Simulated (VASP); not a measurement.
# Ti4S in VASP: notebook

Ti4S is run at these levels: PBE; tasks: relaxation of the atoms.

Program: VASP 6.6.1. These are calculated values, not measurements. Logs are shortened: lines on timing, memory, paths and dates and some standing lists are left out, and cuts for length are marked.

## Step 1: The cell of the first run

The cell holds a slab with vacuum, 5 atoms: a = 3.255 Å, b = 3.255 Å, c = 20.179 Å, α = 90.00°, β = 90.00°, γ = 90.00°.

## Step 2: Relaxation of the atoms, PBE

The input, INCAR:

```
PREC = Accurate ; ENCUT = 520
EDIFF = 1E-6 ; ISMEAR = 0
SIGMA = 0.1 ; LREAL = F
LASPH = T ; NELM = 100
ALGO = Fast ; ISIF = 2
LWAVE = F ; LCHARG = F
LDIPOL = T ; IDIPOL = 3
DIPOL = 0.5 0.5 0.357 ; GGA = PE
IBRION = 2 ; NSW = 36
EDIFFG = -0.025 ; KPAR = 4
```

The input, KPOINTS:

```
regular mesh
0
Gamma
  8 8 1
```

The input, POSCAR:

```
Ti4S
1.0
    3.2553359259      0.0000000000      0.0000000000
    0.0000000000      3.2553359259      0.0000000000
    0.0000000000      0.0000000000     20.1793674375
Ti S
4 1
Selective dynamics
Direct
    0.5000000000      0.5000000000      0.1982222690  F F F
    0.0000000000      0.0000000000      0.2788822782  F F F
    0.5000000000      0.5000000000      0.3551865247  F F F
    0.0000000000      0.0000000000      0.4301109767  F F F
    0.1250000000      0.3750000000      0.5203021091  F F T
```

Potentials or basis: VASP PAW PBE potentials, release 64 (Ti_sv, S).

Command:

```
> cat potpaw_PBE.64/Ti_sv/POTCAR potpaw_PBE.64/S/POTCAR > POTCAR
> mpirun -np 4 vasp_std > vasp.out
```

OUTCAR:

```text
PREC = Accurate
   ENCUT = 520
   EDIFF = 1E-6
   ISMEAR = 0
   LREAL = F
   LASPH = T
   NELM = 100
   ISIF = 2
   GGA = PE
   IBRION = 2
   NSW = 36
   EDIFFG = -0.025

 ion  position               nearest neighbor table
   1  0.500  0.500  0.198-   2 2.82   2 2.82   2 2.82   2 2.82
   2  0.000  0.000  0.279-   3 2.77   3 2.77   3 2.77   3 2.77   1 2.82   1 2.82   1 2.82   1 2.82

   3  0.500  0.500  0.355-   4 2.75   4 2.75   4 2.75   4 2.75   2 2.77   2 2.77   2 2.77   2 2.77

   4  0.000  0.000  0.430-   5 2.23   3 2.75   3 2.75   3 2.75   3 2.75   5 2.76
   5  0.125  0.375  0.520-   4 2.23   4 2.76

  LATTYP: Found a simple tetragonal cell.
 ALAT       =     3.2553359259
 C/A-ratio  =     6.1988587036

  Lattice vectors:

 A1 = (   3.2553359259,   0.0000000000,   0.0000000000)
 A2 = (   0.0000000000,   3.2553359259,   0.0000000000)
 A3 = (   0.0000000000,   0.0000000000,  20.1793674375)

Analysis of symmetry for initial positions (statically):
=====================================================================
 Subroutine PRICEL returns:
 Original cell was already a primitive cell.

 Routine SETGRP: Setting up the symmetry group for a
 simple tetragonal supercell.

 Subroutine GETGRP returns: Found  1 space group operations
 (whereof  1 operations were pure point group operations)
 out of a pool of 16 trial point group operations.

The static configuration has the point symmetry C_1 .

Analysis of symmetry for dynamics (positions and initial velocities):
=====================================================================
 Subroutine PRICEL returns:
 Original cell was already a primitive cell.

 Routine SETGRP: Setting up the symmetry group for a
 simple tetragonal supercell.

 Subroutine GETGRP returns: Found  1 space group operations
 (whereof  1 operations were pure point group operations)
 out of a pool of 16 trial point group operations.

The dynamic configuration has the point symmetry C_1 .

Analysis of constrained symmetry for selective dynamics:
=====================================================================
 Subroutine PRICEL returns:
 Original cell was already a primitive cell.

 Routine SETGRP: Setting up the symmetry group for a
 simple tetragonal supercell.

 Subroutine GETGRP returns: Found  1 space group operations
 (whereof  1 operations were pure point group operations)
[... 122 lines left out ...]
   EFERMI =   0.00;   METHOD = LEGACY
   ISMEAR =     0;   SIGMA  =   0.10  broadening in eV -4-tet -1-fermi 0-gaus
   EFERMI_NEDOS =   21; number of points for ismear=-14 and -15
   IALGO  =     68    algorithm
   IMIX   =      4    mixing-type and parameters
     AMIX     =   0.40;   BMIX     =  1.00
     AMIX_MAG =   1.60;   BMIX_MAG =  1.00
  volume/ion in A,a.u.               =      42.77       288.62
  Fermi-wavevector in a.u.,A,eV,Ry     =   1.034760  1.955413 14.568147  1.070729
  Thomas-Fermi vector in A             =   2.169071
   LORBIT       =      0    0 simple, 1 ext, 2 COOP (PROOUT), +10 PAW based schemes
   GGA     = PE    functional components
   LHFCALC =     F    Hartree Fock is set to
   AEXX    =    0.0000 exact exchange contribution
   IVDW    =     0    specifies the selected vdW correction
   LEPSILON=     F    determine dielectric tensor
   LRPA    =     F    only Hartree local field effects (RPA)
 conjugate gradient relaxation of ions
 non-spin polarized calculation
 RMM-DIIS sequential band-by-band and
 Gauss-broadening in eV      SIGMA  =   0.10
  energy-cutoff  :      520.00
  volume of cell :      213.85
 maximum number of plane-waves:      5808
   NGX = 13   NGY = 13   NGZ = 75

 dipolmoment           0.000000      0.000000     -0.241297 electrons x Angstroem

--------------------------------------- Ionic step        1  -------------------------------------------

 number of electron      54.0000020 magnetization

 Free energy of the ion-electron system (eV)
  ---------------------------------------------------
  ext. energy  EPLUGINS =         0.00000000
  ---------------------------------------------------
  free energy    TOTEN  =       -34.33679193 eV

  energy without entropy =      -34.29170845  energy(sigma->0) =      -34.31425019

------------------------ aborting loop EDIFF was not reached (unconverged)  ----------------------------

  FORCE on cell =-STRESS in cart. coord.  units (eV):
  Direction    XX          YY          ZZ          XY          YZ          ZX
  --------------------------------------------------------------------------------------
  -------------------------------------------------------------------------------------
  Total       -0.1684082     -1.4493906     -1.9085189      0.3994969      1.4627384      0.8499293
  in kB       -1.2617538    -10.8591756    -14.2990725      2.9931247     10.9591801      6.3678700
  external PRESSURE =      -8.8066673 kB  Pullay stress =       0.0000000 kB
[... 104 lines left out ...]
--------------------------------------- Ionic step        4  -------------------------------------------

 number of electron      54.0000021 magnetization

 dipolmoment           0.000000      0.000000      0.139062 electrons x Angstroem

 Free energy of the ion-electron system (eV)
  ---------------------------------------------------
  ext. energy  EPLUGINS =         0.00000000
  ---------------------------------------------------
  free energy    TOTEN  =       -34.40471757 eV

  energy without entropy =      -34.36041063  energy(sigma->0) =      -34.38256410

 E-fermi :   0.5256     XC(G=0):  -5.4426

 val. band max:        0.5223574233   @ k =   0.3750   0.0000   0.0000
 cond. band min:       0.5261302819   @ k =  -0.3750   0.1250   0.0000
 fundamental gap:      0.0037728586
 Fermi energy:         0.5256184438

 k-point     1 :       0.0000    0.0000    0.0000
  band No.  band energies     occupation
      1     -56.5502      2.00000
      2     -56.1080      2.00000
      3     -55.8311      2.00000
      4     -55.6586      2.00000
      5     -32.9062      2.00000
      6     -32.7081      2.00000
[... 829 lines left out ...]
     31       1.3569      0.00000
     32       1.4949      0.00000

 [... further k-points ...]

------------------------ aborting loop because EDIFF is reached ----------------------------------------

 vacuum level on the upper side and lower side of the slab       (xc-potential included)         1.147        -1.168

  FORCE on cell =-STRESS in cart. coord.  units (eV):
  Direction    XX          YY          ZZ          XY          YZ          ZX
  --------------------------------------------------------------------------------------
  -------------------------------------------------------------------------------------
  Total        0.5038858     -0.0202932      0.2970103      0.7049727      2.7432820      1.1885337
  in kB        3.7752307     -0.1520415      2.2252714      5.2818212     20.5533147      8.9047740
  external PRESSURE =       1.9494869 kB  Pullay stress =       0.0000000 kB
[... 20 lines left out ...]
  FREE ENERGIE OF THE ION-ELECTRON SYSTEM (eV)
  ---------------------------------------------------
  free  energy   TOTEN  =       -34.4047175658 eV

  energy  without entropy=      -34.3604106324  energy(sigma->0) =      -34.38256410

 reached required accuracy - stopping structural energy minimisation

 vacuum level on the upper side and lower side of the slab         6.165         3.694
```

OSZICAR:

```text
N       E                     dE             d eps       ncg     rms          rms(c)
DAV:   1     0.642375633201E+03    0.64238E+03   -0.29135E+04  2528   0.168E+03
[... 146 lines left out ...]
RMM:   3    -0.344062147134E+02   -0.15060E-02   -0.14791E-03  2949   0.181E-01    0.266E-01
RMM:   4    -0.344047817847E+02    0.14329E-02   -0.53595E-04  2913   0.127E-01    0.731E-02
RMM:   5    -0.344047417940E+02    0.39991E-04   -0.31439E-04  2893   0.863E-02    0.512E-02
RMM:   6    -0.344047223886E+02    0.19405E-04   -0.53599E-05  2773   0.437E-02    0.318E-02
RMM:   7    -0.344047172738E+02    0.51148E-05   -0.58878E-05  2553   0.323E-02    0.116E-02
RMM:   8    -0.344047178980E+02   -0.62426E-06   -0.19688E-05  2503   0.206E-02    0.124E-02
RMM:   9    -0.344047175658E+02    0.33223E-06   -0.83354E-06  2265   0.131E-02
   4 F= -.34404718E+02 E0= -.34382564E+02  d E =-.679256E-01
```

CONTCAR:

```text
Ti4S
   1.00000000000000
     3.2553359258999999    0.0000000000000000    0.0000000000000000
     0.0000000000000000    3.2553359258999999    0.0000000000000000
     0.0000000000000000    0.0000000000000000   20.1793674375000016
  Ti              S
     4     1
Selective dynamics
Direct
     0.5000000000000000    0.5000000000000000    0.1982222689999986   F   F   F
     0.0000000000000000    0.0000000000000000    0.2788822782000011   F   F   F
     0.5000000000000000    0.5000000000000000    0.3551865247000023   F   F   F
     0.0000000000000000    0.0000000000000000    0.4301109767000000   F   F   F
     0.1250000000000000    0.3750000000000000    0.5144681497872249   F   F   T

  0.00000000E+00  0.00000000E+00  0.00000000E+00
  0.00000000E+00  0.00000000E+00  0.00000000E+00
  0.00000000E+00  0.00000000E+00  0.00000000E+00
  0.00000000E+00  0.00000000E+00  0.00000000E+00
  0.00000000E+00  0.00000000E+00  0.00000000E+00
```

Run time: 17 min. Hardware: 4 MPI ranks of Oxide Virtual Turin-like, shared host; peak memory 0.4 GiB.

Results:

```
Free energy               : -34.4047 eV
Energy gained by relaxing : 13.6 meV/atom
Ionic steps               : 4
Band gap on the k mesh    : zero (bands 27 and 28 overlap by 0.59 eV)
```

The path:
```tsv
step	energy change (eV)	largest force on free atoms (eV/Å)	pressure (GPa)
1	0.0000	1.0617	-0.88
2	-0.0450	0.6671	-0.42
3	-0.0677	0.0709	0.13
4	-0.0679	0.0089	0.19
```

Final structure:
```
Ti S
1.0
     3.25534    0.00000    0.00000
     0.00000    3.25534    0.00000
     0.00000    0.00000   20.17937
Ti S
4 1
Direct
  0.50000 0.50000 0.19822
  0.00000 0.00000 0.27888
  0.50000 0.50000 0.35519
  0.00000 0.00000 0.43011
  0.12500 0.37500 0.51447
```

## Step 3: Relaxation of the atoms, PBE

The input, INCAR:

```
SYSTEM = Ti4S
PREC = Accurate ; ENCUT = 520
EDIFF = 1E-7 ; ISMEAR = 0
SIGMA = 0.1 ; LREAL = .FALSE.
LASPH = .TRUE. ; NELM = 60
ALGO = Fast ; ISIF = 2
LWAVE = .FALSE. ; LCHARG = .FALSE.
LDIPOL = .TRUE. ; IDIPOL = 3
DIPOL = 0.5 0.5 0.358 ; GGA = PE
IBRION = 2 ; NSW = 36
EDIFFG = -0.025 ; KPAR = 4
```

The input, KPOINTS:

```
regular mesh
0
G
  8 8 1
  0 0 0
```

Changes to POSCAR since step 2:

```diff
@@ -13,2 +13,2 @@
     0.0000000000      0.0000000000      0.4301109767  F F F
-    0.1250000000      0.3750000000      0.5203021091  F F T
+    0.1250000000      0.2500000000      0.5292221112  F F T
```

Potentials or basis: VASP PAW PBE potentials, release 64 (Ti_sv, S).

Command:

```
> cat potpaw_PBE.64/Ti_sv/POTCAR potpaw_PBE.64/S/POTCAR > POTCAR
> mpirun -np 4 vasp_std > vasp.out
```

OUTCAR:

```text
SYSTEM = Ti4S
   PREC = Accurate
   ENCUT = 520
   EDIFF = 1E-7
   ISMEAR = 0
   LREAL = .FALSE.
   LASPH = .TRUE.
   NELM = 60
   ISIF = 2
   GGA = PE
   IBRION = 2
   NSW = 36
   EDIFFG = -0.025

 ion  position               nearest neighbor table
   1  0.500  0.500  0.198-   2 2.82   2 2.82   2 2.82   2 2.82
   2  0.000  0.000  0.279-   3 2.77   3 2.77   3 2.77   3 2.77   1 2.82   1 2.82   1 2.82   1 2.82

   3  0.500  0.500  0.355-   4 2.75   4 2.75   4 2.75   4 2.75   2 2.77   2 2.77   2 2.77   2 2.77

   4  0.000  0.000  0.430-   5 2.20   3 2.75   3 2.75   3 2.75   3 2.75
   5  0.125  0.250  0.529-   4 2.20

  LATTYP: Found a simple tetragonal cell.
[... 332 lines left out ...]
  free energy    TOTEN  =       -33.89673155 eV

  energy without entropy =      -33.84608488  energy(sigma->0) =      -33.87140821

 E-fermi :   0.4106     XC(G=0):  -5.5207

 val. band max:        0.3946013771   @ k =  -0.2500   0.2500   0.0000
 cond. band min:       0.4186007302   @ k =   0.5000   0.0000   0.0000
 fundamental gap:      0.0239993531
 Fermi energy:         0.4106356390

 k-point     1 :       0.0000    0.0000    0.0000
  band No.  band energies     occupation
      1     -56.6762      2.00000
      2     -56.1834      2.00000
      3     -55.9359      2.00000
      4     -55.7523      2.00000
      5     -33.0369      2.00000
      6     -32.8301      2.00000
[... 829 lines left out ...]
     31       1.2190      0.00000
     32       1.3720      0.00000

 [... further k-points ...]

------------------------ aborting loop because EDIFF is reached ----------------------------------------

 vacuum level on the upper side and lower side of the slab       (xc-potential included)         1.215        -1.484

  FORCE on cell =-STRESS in cart. coord.  units (eV):
  Direction    XX          YY          ZZ          XY          YZ          ZX
  --------------------------------------------------------------------------------------
  -------------------------------------------------------------------------------------
  Total       -0.5671294     -1.6530982      0.3761007      0.4076003      1.9245235      1.1278934
  in kB       -4.2490667    -12.3854008      2.8178351      3.0538372     14.4189827      8.4504429
  external PRESSURE =      -4.6055441 kB  Pullay stress =       0.0000000 kB
[... 20 lines left out ...]
  FREE ENERGIE OF THE ION-ELECTRON SYSTEM (eV)
  ---------------------------------------------------
  free  energy   TOTEN  =       -33.8967315495 eV

  energy  without entropy=      -33.8460848771  energy(sigma->0) =      -33.87140821

 reached required accuracy - stopping structural energy minimisation

 vacuum level on the upper side and lower side of the slab         6.301         3.529
```

OSZICAR:

```text
N       E                     dE             d eps       ncg     rms          rms(c)
DAV:   1     0.640951230055E+03    0.64095E+03   -0.29115E+04  2528   0.168E+03
DAV:   2     0.517616998798E+02   -0.58919E+03   -0.58270E+03  2320   0.515E+02
DAV:   3    -0.265975233696E+02   -0.78359E+02   -0.77144E+02  3680   0.160E+02
[... 114 lines left out ...]
RMM:  10    -0.338967309186E+02   -0.28704E-06   -0.29924E-06  2892   0.772E-03    0.112E-03
RMM:  11    -0.338967311646E+02   -0.24606E-06   -0.17538E-06  2717   0.570E-03    0.765E-04
RMM:  12    -0.338967313326E+02   -0.16800E-06   -0.97769E-07  2228   0.426E-03    0.680E-04
RMM:  13    -0.338967314674E+02   -0.13480E-06   -0.59021E-07  2307   0.376E-03    0.562E-04
RMM:  14    -0.338967315495E+02   -0.82086E-07   -0.45179E-07  2018   0.342E-03
   4 F= -.33896732E+02 E0= -.33871408E+02  d E =-.124724E-01
```

CONTCAR:

```text
Ti4S
   1.00000000000000
     3.2553359258999999    0.0000000000000000    0.0000000000000000
     0.0000000000000000    3.2553359258999999    0.0000000000000000
     0.0000000000000000    0.0000000000000000   20.1793674375000016
  Ti              S
     4     1
Selective dynamics
Direct
     0.5000000000000000    0.5000000000000000    0.1982222689999986   F   F   F
     0.0000000000000000    0.0000000000000000    0.2788822782000011   F   F   F
     0.5000000000000000    0.5000000000000000    0.3551865247000023   F   F   F
     0.0000000000000000    0.0000000000000000    0.4301109767000000   F   F   F
     0.1250000000000000    0.2500000000000000    0.5268353071877460   F   F   T

  0.00000000E+00  0.00000000E+00  0.00000000E+00
  0.00000000E+00  0.00000000E+00  0.00000000E+00
  0.00000000E+00  0.00000000E+00  0.00000000E+00
  0.00000000E+00  0.00000000E+00  0.00000000E+00
  0.00000000E+00  0.00000000E+00  0.00000000E+00
```

Run time: 14 min. Hardware: 4 MPI ranks of Oxide Virtual Turin-like, shared host; peak memory 0.4 GiB.

Results:

```yaml
Free_energy: -33.8967 eV
Energy_gained_by_relaxing: 2.5 meV/atom
Ionic_steps: 4
Band_gap_on_the_k_mesh: zero (bands 27 and 28 overlap by 0.75 eV)
```

The path:
```csv
step,energy change (eV),largest force on free atoms (eV/Å),pressure (GPa)
1,0.0000,0.4892,-0.91
2,-0.0092,0.2652,-0.69
3,-0.0122,0.0730,-0.52
4,-0.0125,0.0044,-0.46
```

Final structure:
```xyz
5
Lattice="3.2553 0.0000 0.0000 0.0000 3.2553 0.0000 0.0000 0.0000 20.1794" Properties=species:S:1:pos:R:3 pbc="T T T"
Ti    1.6277    1.6277    4.0000
Ti    0.0000    0.0000    5.6277
Ti    1.6277    1.6277    7.1674
Ti    0.0000    0.0000    8.6794
S     0.4069    0.8138   10.6312
```

The gap in the log of VASP goes by the Fermi energy; the results here count the filled bands.